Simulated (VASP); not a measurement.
# BRuRh3 (Pm-3m) in VASP: relaxation of cell and atoms with PBE

Aim: the relaxation of cell and atoms of BRuRh3 with PBE.

Program: VASP 6.6.1. These are calculated values, not measurements. Logs are shortened: lines on timing, memory, paths and dates and some standing lists are left out, and cuts for length are marked.

### Step 1. The cell of the first run

It takes space group Pm-3m (No. 221, cubic). The conventional cell has a = 4.050 Å, b = 4.050 Å, c = 4.050 Å, α = 90.00°, β = 90.00°, γ = 90.00°. Ru (site symmetry m-3m) has 12 Rh at 2.86 Å and 8 B at 3.51 Å within 3.8 Å. B (site symmetry m-3m) has 6 Rh at 2.03 Å within 2.7 Å. Rh (site symmetry 4/mmm) has 2 B at 2.03 Å within 2.7 Å.

### Step 2. Relaxation of cell and atoms, PBE

The input, INCAR:

```
SYSTEM = BRuRh3
PREC = Accurate
ENCUT = 500
EDIFF = 1E-7
ISMEAR = -1
SIGMA = 0.1
LREAL = .FALSE.
LASPH = .TRUE.
NELM = 120
ALGO = Normal
ISIF = 3
LWAVE = .FALSE.
LCHARG = .FALSE.
GGA = PE
IBRION = 2
NSW = 60
EDIFFG = -0.03
GGA_COMPAT = .FALSE.
NELMIN = 4
```

The input, KPOINTS:

```
Automatic mesh
0
G
  5 5 5
  0 0 0
```

The input, POSCAR:

```
BRuRh3
1.0
    4.0500080370      0.0000000000      0.0000000000
    0.0000000000      4.0500080370      0.0000000000
    0.0000000000      0.0000000000      4.0500080370
Ru B Rh
1 1 3
Direct
    0.0000000000      0.0000000000      0.0000000000
    0.5000000000      0.5000000000      0.5000000000
    0.5000000000      0.5000000000      0.0000000000
    0.0000000000      0.5000000000      0.5000000000
    0.5000000000      0.0000000000      0.5000000000
```

Potentials or basis: VASP PAW PBE potentials, release 64 (Ru_pv, B, Rh_pv).

Run with:

```sh
cat potpaw_PBE.64/Ru_pv/POTCAR potpaw_PBE.64/B/POTCAR potpaw_PBE.64/Rh_pv/POTCAR > POTCAR
mpirun -np 1 vasp_std > vasp.out
```

OUTCAR:

```text
SYSTEM = BRuRh3
   PREC = Accurate
   ENCUT = 500
   EDIFF = 1E-7
   ISMEAR = -1
   LREAL = .FALSE.
   LASPH = .TRUE.
   NELM = 120
   ISIF = 3
   GGA = PE
   IBRION = 2
   NSW = 60
   EDIFFG = -0.03
   NELMIN = 4

 ion  position               nearest neighbor table
   1  0.000  0.000  0.000-   3 2.86   4 2.86   5 2.86   4 2.86   5 2.86   3 2.86   4 2.86   4 2.86
                             3 2.86   5 2.86   5 2.86   3 2.86
   2  0.500  0.500  0.500-   3 2.03   4 2.03   5 2.03   3 2.03   5 2.03   4 2.03
   3  0.500  0.500  0.000-   2 2.03   2 2.03   4 2.86   5 2.86   1 2.86   4 2.86   5 2.86   1 2.86
                             5 2.86   5 2.86   1 2.86   4 2.86   4 2.86   1 2.86
   4  0.000  0.500  0.500-   2 2.03   2 2.03   3 2.86   5 2.86   1 2.86   3 2.86   1 2.86   5 2.86
                             1 2.86   1 2.86   3 2.86   5 2.86   3 2.86   5 2.86
   5  0.500  0.000  0.500-   2 2.03   2 2.03   3 2.86   4 2.86   1 2.86   3 2.86   1 2.86   3 2.86
                             4 2.86   3 2.86   1 2.86   4 2.86   1 2.86   4 2.86

  LATTYP: Found a simple cubic cell.
 ALAT       =     4.0500080370

  Lattice vectors:

 A1 = (   4.0500080370,   0.0000000000,   0.0000000000)
 A2 = (   0.0000000000,   4.0500080370,   0.0000000000)
 A3 = (   0.0000000000,   0.0000000000,   4.0500080370)

Analysis of symmetry for initial positions (statically):
=====================================================================
 Subroutine PRICEL returns:
 Original cell was already a primitive cell.

 Routine SETGRP: Setting up the symmetry group for a
 simple cubic supercell.

 Subroutine GETGRP returns: Found 48 space group operations
 (whereof 48 operations were pure point group operations)
 out of a pool of 48 trial point group operations.

The static configuration has the point symmetry O_h .

Analysis of symmetry for dynamics (positions and initial velocities):
=====================================================================
 Subroutine PRICEL returns:
 Original cell was already a primitive cell.

 Routine SETGRP: Setting up the symmetry group for a
 simple cubic supercell.

 Subroutine GETGRP returns: Found 48 space group operations
 (whereof 48 operations were pure point group operations)
 out of a pool of 48 trial point group operations.

The dynamic configuration has the point symmetry O_h .

 Subroutine INISYM returns: Found 48 space group operations
 (whereof 48 operations are pure point group operations),
 and found     1 'primitive' translations

----------------------------------------------------------------------------------------

                                     Primitive cell

  volume of cell :      66.4305

  direct lattice vectors                    reciprocal lattice vectors
     4.050008037  0.000000000  0.000000000     0.246913090  0.000000000  0.000000000
     0.000000000  4.050008037  0.000000000     0.000000000  0.246913090  0.000000000
     0.000000000  0.000000000  4.050008037     0.000000000  0.000000000  0.246913090

  length of vectors
     4.050008037  4.050008037  4.050008037     0.246913090  0.246913090  0.246913090

  position of ions in fractional coordinates (direct lattice)
     0.000000000  0.000000000  0.000000000
     0.500000000  0.500000000  0.500000000
     0.500000000  0.500000000  0.000000000
     0.000000000  0.500000000  0.500000000
     0.500000000  0.000000000  0.500000000

  ion indices of the primitive-cell ions
   primitive index   ion index
                 1           1
                 2           2
                 3           3
                 4           4
                 5           5

----------------------------------------------------------------------------------------

 KPOINTS: Automatic mesh

Automatic generation of k-mesh.
 Grid dimensions read from file:
 generate k-points for:    5    5    5

 Generating k-lattice:

  Cartesian coordinates                     Fractional coordinates (reciprocal lattice)
     0.049382618  0.000000000  0.000000000     0.200000000  0.000000000  0.000000000
     0.000000000  0.049382618  0.000000000     0.000000000  0.200000000  0.000000000
     0.000000000  0.000000000  0.049382618     0.000000000  0.000000000  0.200000000

  Length of vectors
     0.049382618  0.049382618  0.049382618

  Shift w.r.t. Gamma in fractional coordinates (k-lattice)
     0.000000000  0.000000000  0.000000000

 Subroutine IBZKPT returns following result:
 ===========================================

 Found     10 irreducible k-points:

 Following reciprocal coordinates:
            Coordinates               Weight
  0.000000  0.000000  0.000000      1.000000
  0.200000  0.000000  0.000000      6.000000
  0.400000  0.000000  0.000000      6.000000
  0.200000  0.200000  0.000000     12.000000
  0.400000  0.200000  0.000000     24.000000
  0.400000  0.400000  0.000000     12.000000
  0.200000  0.200000  0.200000      8.000000
  0.400000  0.200000  0.200000     24.000000
  0.400000  0.400000  0.200000     24.000000
  0.400000  0.400000  0.400000      8.000000
   k-points           NKPTS =     10   k-points in BZ     NKDIM =     10   number of bands    NBANDS=     37
   number of dos      NEDOS =    301   number of ions     NIONS =      5
   total plane-waves  NPLWV =  27000
   dimension x,y,z NGX =    30 NGY =   30 NGZ =   30
   dimension x,y,z NGXF=    60 NGYF=   60 NGZF=   60
   ions per type =               1   1   3
   NGX,Y,Z   is equivalent  to a cutoff of  12.31, 12.31, 12.31 a.u.
   NGXF,Y,Z  is equivalent  to a cutoff of  24.63, 24.63, 24.63 a.u.
 SYSTEM =  BRuRh3
   PREC   = accura    normal or accurate (medium, high low for compatibility)
   ISTART =      0    job   : 0-new  1-cont  2-samecut
   ICHARG =      2    charge: 1-file 2-atom 10-const
   ISPIN  =      1    spin polarized calculation?
   LNONCOLLINEAR =      F non collinear calculations
   LSORBIT =      F    spin-orbit coupling
   LASPH  =      T    aspherical Exc in radial PAW
   ENCUT  =  500.0 eV  36.75 Ry    6.06 a.u.   7.38  7.38  7.38*2*pi/ulx,y,z
   NELM   =    120;   NELMIN=  4; NELMDL= -5     # of ELM steps
   EDIFF  = 0.1E-06   stopping-criterion for ELM
   LREAL  =      F    real-space projection
   EDIFFG = -.3E-01   stopping-criterion for IOM
   NSW    =     60    number of steps for IOM
   IBRION =      2    ionic relax: 0-MD 1-quasi-New 2-CG
   NFREE  =      1    steps in history (QN), initial steepest desc. (CG)
   ISIF   =      3    stress and relaxation
   ISYM   =      2    0-nonsym 1-usesym 2-fastsym
   POTIM  = 0.5000    time-step for ionic-motion
   TEBEG  =    0.0;   TEEND  =   0.0 temperature during run
   PSTRESS=    0.0 pullay stress
   NELECT =      62.0000    total number of electrons
   NUPDOWN=      -1.0000    fix difference up-down
   EMIN   =  10.00;   EMAX   =-10.00  energy-range for DOS
   EFERMI =   0.00;   METHOD = LEGACY
   ISMEAR =    -1;   SIGMA  =   0.10  broadening in eV -4-tet -1-fermi 0-gaus
   EFERMI_NEDOS =   21; number of points for ismear=-14 and -15
   IALGO  =     38    algorithm
   IMIX   =      4    mixing-type and parameters
     AMIX     =   0.40;   BMIX     =  1.00
     AMIX_MAG =   1.60;   BMIX_MAG =  1.00
  volume/ion in A,a.u.               =      13.29        89.66
  Fermi-wavevector in a.u.,A,eV,Ry     =   1.599863  3.023303 34.824958  2.559562
  Thomas-Fermi vector in A             =   2.697089
   LORBIT       =      0    0 simple, 1 ext, 2 COOP (PROOUT), +10 PAW based schemes
   GGA     = PE    functional components
   LHFCALC =     F    Hartree Fock is set to
   AEXX    =    0.0000 exact exchange contribution
   IVDW    =     0    specifies the selected vdW correction
   LEPSILON=     F    determine dielectric tensor
   LRPA    =     F    only Hartree local field effects (RPA)
 conjugate gradient relaxation of ions
 non-spin polarized calculation
  energy-cutoff  :      500.00
  volume of cell :       66.43
 maximum number of plane-waves:      1743
 NGX is ok and might be reduce to    30

 number of electron      62.0000049 magnetization

 Free energy of the ion-electron system (eV)
  ---------------------------------------------------
  ext. energy  EPLUGINS =         0.00000000
  ---------------------------------------------------
  free energy    TOTEN  =       -36.71302880 eV

  energy without entropy =      -36.47495322  energy(sigma->0) =      -36.59399101

 E-fermi :  10.2742     XC(G=0): -13.3154

 val. band max:       10.2524665406   @ k =   0.2000   0.2000   0.0000
 cond. band min:      10.3369319197   @ k =   0.2000   0.2000   0.2000
 fundamental gap:      0.0844653792
 Fermi energy:        10.2742277751

 k-point     1 :       0.0000    0.0000    0.0000
  band No.  band energies     occupation
      1     -36.6945      2.00000
      2     -36.6945      2.00000
      3     -36.6945      2.00000
      4     -36.1841      2.00000
      5     -36.1841      2.00000
      6     -36.1841      2.00000
[... 29 lines left out ...]
     36      11.3561      0.00004
     37      16.7059      0.00000

 k-point     2 :       0.2000    0.0000    0.0000
  band No.  band energies     occupation
      1     -36.6877      2.00000
      2     -36.6877      2.00000
      3     -36.6810      2.00000
      4     -36.1971      2.00000
      5     -36.1892      2.00000
      6     -36.1892      2.00000
[... 29 lines left out ...]
     36      11.6199      0.00000
     37      16.2992      0.00000

 k-point     3 :       0.4000    0.0000    0.0000
  band No.  band energies     occupation
      1     -36.6763      2.00000
      2     -36.6763      2.00000
      3     -36.6575      2.00000
      4     -36.2198      2.00000
      5     -36.2005      2.00000
      6     -36.2005      2.00000
[... 29 lines left out ...]
     36      12.6582      0.00000
     37      16.9176      0.00000

 k-point     4 :       0.2000    0.2000    0.0000
  band No.  band energies     occupation
      1     -36.7193      2.00000
      2     -36.6810      2.00000
      3     -36.6333      2.00000
      4     -36.2332      2.00000
      5     -36.1898      2.00000
      6     -36.1895      2.00000
[... 29 lines left out ...]
     36      12.3786      0.00000
     37      15.8100      0.00000

 k-point     5 :       0.4000    0.2000    0.0000
  band No.  band energies     occupation
      1     -36.7336      2.00000
      2     -36.6697      2.00000
      3     -36.5914      2.00000
      4     -36.2653      2.00000
      5     -36.2024      2.00000
      6     -36.1997      2.00000
[... 29 lines left out ...]
     36      13.3207      0.00000
     37      15.3988      0.00000

 k-point     6 :       0.4000    0.4000    0.0000
  band No.  band energies     occupation
      1     -36.7709      2.00000
      2     -36.6586      2.00000
      3     -36.5385      2.00000
      4     -36.3033      2.00000
      5     -36.2037      2.00000
      6     -36.2033      2.00000
[... 29 lines left out ...]
     36      13.6022      0.00000
     37      14.2042      0.00000

 k-point     7 :       0.2000    0.2000    0.2000
  band No.  band energies     occupation
      1     -36.7584      2.00000
      2     -36.6283      2.00000
      3     -36.6283      2.00000
      4     -36.2373      2.00000
      5     -36.2302      2.00000
      6     -36.2302      2.00000
[... 29 lines left out ...]
     36      12.6303      0.00000
     37      16.2446      0.00000

 k-point     8 :       0.4000    0.2000    0.2000
  band No.  band energies     occupation
      1     -36.7856      2.00000
      2     -36.6197      2.00000
      3     -36.5779      2.00000
      4     -36.2698      2.00000
      5     -36.2602      2.00000
      6     -36.2326      2.00000
[... 29 lines left out ...]
     36      13.8468      0.00000
     37      15.9281      0.00000

 k-point     9 :       0.4000    0.4000    0.2000
  band No.  band energies     occupation
      1     -36.8290      2.00000
      2     -36.5968      2.00000
      3     -36.5375      2.00000
      4     -36.3051      2.00000
      5     -36.2665      2.00000
      6     -36.2660      2.00000
[... 29 lines left out ...]
     36      13.4240      0.00000
     37      14.7368      0.00000

 k-point    10 :       0.4000    0.4000    0.4000
  band No.  band energies     occupation
      1     -36.8839      2.00000
      2     -36.5358      2.00000
      3     -36.5358      2.00000
      4     -36.3090      2.00000
      5     -36.3075      2.00000
      6     -36.3075      2.00000
[... 29 lines left out ...]
     36      12.1710      0.00000
     37      15.4616      0.00000

------------------------ aborting loop because EDIFF is reached ----------------------------------------

  FORCE on cell =-STRESS in cart. coord.  units (eV):
  Direction    XX          YY          ZZ          XY          YZ          ZX
  --------------------------------------------------------------------------------------
  -------------------------------------------------------------------------------------
  Total        0.0719940      0.0719940      0.0719940     -0.0000000      0.0000000     -0.0000000
  in kB        1.7363574      1.7363574      1.7363574     -0.0000000      0.0000000     -0.0000000
  external PRESSURE =       1.7363574 kB  Pullay stress =       0.0000000 kB

 VOLUME and BASIS-vectors are now :
 -----------------------------------------------------------------------------
  energy-cutoff  :      500.00
  volume of cell :       66.43
      direct lattice vectors                 reciprocal lattice vectors
     4.050008037  0.000000000  0.000000000     0.246913090  0.000000000  0.000000000
     0.000000000  4.050008037  0.000000000     0.000000000  0.246913090  0.000000000
     0.000000000  0.000000000  4.050008037     0.000000000  0.000000000  0.246913090

 POSITION                                       TOTAL-FORCE (eV/Angst)
 -----------------------------------------------------------------------------------
      0.00000      0.00000      0.00000         0.000000      0.000000      0.000000
      2.02500      2.02500      2.02500         0.000000      0.000000      0.000000
      2.02500      2.02500      0.00000         0.000000      0.000000      0.000000
      0.00000      2.02500      2.02500         0.000000      0.000000      0.000000
      2.02500      0.00000      2.02500         0.000000      0.000000      0.000000
 -----------------------------------------------------------------------------------
    total drift:                                0.000000      0.000000     -0.000000

  FREE ENERGIE OF THE ION-ELECTRON SYSTEM (eV)
  ---------------------------------------------------
  free  energy   TOTEN  =       -36.7130287998 eV

  energy  without entropy=      -36.4749532199  energy(sigma->0) =      -36.59399101

 reached required accuracy - stopping structural energy minimisation
```

Run time: 30 s. Hardware: 1 thread of Intel Xeon (Emerald Rapids), shared host; peak memory 0.18 GiB.

Results:

```
Free energy             : -36.7130 eV
Pressure after relaxing : 0.2 GPa
Band gap on the k mesh  : zero (bands 31 and 32 overlap by 0.62 eV)
```

Final structure:
```
Ru B Rh
1.0
     4.05001    0.00000    0.00000
     0.00000    4.05001    0.00000
     0.00000    0.00000    4.05001
Ru B Rh
1 1 3
Direct
  0.00000 0.00000 0.00000
  0.50000 0.50000 0.50000
  0.50000 0.50000 0.00000
  0.00000 0.50000 0.50000
  0.50000 0.00000 0.50000
```

Caveat: the relaxation stopped at its first step, so nothing moved.

The gap in the log of VASP goes by the Fermi energy; the results here count the filled bands.